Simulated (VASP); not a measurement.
Wanted: the native input for a VASP 6.6.1 run.

```yaml
Task: relaxation of cell and atoms
Functional: PBE
Potentials_or_basis: VASP PAW PBE potentials, release 64 (Sn_d, Zr_sv, O)
Cutoff: 600 eV
k_mesh: 4 × 4 × 4
Occupations: gaussian, width 0.1 eV
Spin: no spin polarisation
Dipole_correction: no
Further_INCAR_settings: ALGO = Normal; EDIFF = 1e-06; IBRION = 2; EDIFFG = -0.05; NSW = 100; ISIF = 3
```

The structure of Zr3SnO8 lies in POSCAR:

```
Zr3SnO8
1.0
    5.2507801402      0.0000000000      0.0000000000
    0.0000000000      5.0347922721      0.0000000000
    0.0000000000      0.0000000000      5.0628811603
Sn Zr O
1 3 8
Direct
    0.0330060000      0.2674791800      0.2414403500
    0.4669940000      0.2674791800      0.7414403500
    0.5330060000      0.7325208200      0.2414403500
    0.9669940000      0.7325208200      0.7414403500
    0.3678725500      0.0713546000      0.3792672600
    0.1321274500      0.0713546000      0.8792672600
    0.7339485200      0.4601169500      0.4922923900
    0.7660514800      0.4601169500      0.9922923900
    0.2660514800      0.5398830500      0.9922923900
    0.2339485200      0.5398830500      0.4922923900
    0.8678725500      0.9286454000      0.3792672600
    0.6321274500      0.9286454000      0.8792672600
```

One way to write it, as run:

INCAR

```
SYSTEM = Zr3SnO8
  PREC = Accurate
  ENCUT = 600
  EDIFF = 1E-6
  ISMEAR = 0
  SIGMA = 0.1
  LREAL = .False.
  LASPH = .True.
  NELM = 100
  ALGO = Normal
  ISIF = 3
  LWAVE = .False.
  LCHARG = .False.
  GGA = PE
  IBRION = 2
  NSW = 100
  EDIFFG = -0.05
```

KPOINTS

```
Automatic mesh
0
Gamma
  4 4 4
  0 0 0
```

Potentials or basis: VASP PAW PBE potentials, release 64 (Sn_d, Zr_sv, O).

Launch:

```sh
$ cat potpaw_PBE.64/Sn_d/POTCAR potpaw_PBE.64/Zr_sv/POTCAR potpaw_PBE.64/O/POTCAR > POTCAR
$ mpirun -np 1 vasp_std > vasp.out
```

Results of the run:

The relaxed volume is 12.14 Å³/atom, the relaxed cell is a = 5.473 Å, b = 5.161 Å, c = 5.200 Å, α = 88.23°, β = 97.06°, γ = 89.60° and the space group after relaxing (to 0.1 Å) is P1 (No. 1). The energy gained by relaxing is 42.9 meV/atom. The ionic steps are 51 and the pressure after relaxing is 0.0 GPa. The largest force after relaxing is 0.032 eV/Å and the band gap on the k mesh is 3.33 eV (least direct gap 3.35 eV).

Caveat: spin-orbit coupling is left out, which moves the levels of the heavy elements; the relaxation stopped at a loose force limit of 0.05 eV/Å, so its end isn't a converged minimum.

It took 2 h on 1 thread of Intel(R) Xeon(R) 6975P-C (Granite Rapids), on a shared host, peak memory 0.46 GiB.
